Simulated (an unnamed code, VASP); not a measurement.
One calculation of LiF, two programs

```
CELL_PARAMETERS angstrom
0.00000 1.99386 2.01400
1.99386 0.00000 2.01400
1.99386 1.99386 0.00000
ATOMIC_POSITIONS crystal
Li 0.00000 0.00000 0.00000
F 0.50000 0.50000 0.50000
```

Change from the starting cell: equal xx and yy strain of -1 %, crystal datasets.

Alike in both runs: task electric field gradients; functional LDA; k mesh 10 × 10 × 10; occupations fermi-dirac, width 0.03 eV; no spin polarisation.

|  | VASP | unnamed code |
| --- | --- | --- |
| version | VASP 6.6.1 | unnamed code |
| potentials or method | VASP PAW LDA potentials, release 64 (Li_sv, F), cutoff 650 eV | all-electron PAW with datasets made for the crystal, scalar-relativistic |

```tsv
	VASP	unnamed code	unnamed code less VASP
gap on the k mesh at the Fermi level (eV)	9.00	8.99	-0.012
pressure (GPa)	-6.0	-5.1	+0.86
traceless stress, the component that is largest in VASP (GPa)	-0.46	-0.45	+0.007
size of Vzz on the site where it differs most (V/Å²)	0.0	0.1	+0.08
```

LDA's correlation is that of Perdew and Zunger in VASP and of Perdew and Wang (1992) in the unnamed code. The unnamed code ran all-electron here, and VASP with PAW potentials.

Run times:

- unnamed code: 4.6 s of wall time on 1 thread of an Arm Neoverse V2, started by `dft run input.yaml --threads 1 --pin off --max-ram 3072MiB --backend cpu --events-out ev --progress --plain --runs-dir out`.

Each time is that of a single run on a host shared with other jobs, which can slow it. A run may also have computed things that aren't shown. The unnamed code was a development build.
